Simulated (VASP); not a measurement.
A run of VASP 6.6.1 is set up as follows.

File INCAR:

```
PREC = Accurate ; ENCUT = 520
EDIFF = 1E-6 ; ISMEAR = 0
SIGMA = 0.02 ; LREAL = F
LASPH = T ; NELM = 100
ALGO = Normal ; ISIF = 2
LWAVE = F ; LCHARG = F
GGA = PE ; NBANDS = 21
```

The input KPOINTS:

```
regular mesh
0
Gamma
  8 8 4
```

The input POSCAR:

```
PbF2
1.0
    3.2906566910      0.0000000000      0.0000000000
    0.0000000000      3.2906566910      0.0000000000
    0.0000000000      0.0000000000      6.4924931941
Pb F
1 2
Direct
    0.5000000000      0.5000000000      0.0000000000
    0.0000000000      0.0000000000      0.1920451250
    0.0000000000      0.0000000000      0.8079548750
```

Potentials or basis: VASP PAW PBE potentials, release 64 (Pb_d, F).

Launch:

```console
$ cat potpaw_PBE.64/Pb_d/POTCAR potpaw_PBE.64/F/POTCAR > POTCAR
$ mpirun -np 1 vasp_std > vasp.out
```

(1) Predict the pressure.

(2) Predict the band gap on the k mesh.

Results:

(1) -0.2 GPa.

(2) 3.00 eV (least direct gap 3.02 eV).

Caveat: spin-orbit coupling is left out, which moves the levels of the heavy elements.

Cost: a run of the PBE single point behind this (3 atoms in its input) took 40 s of wall time on one MPI rank of Intel Xeon Platinum 8488C (Sapphire Rapids). The host was shared with other jobs.
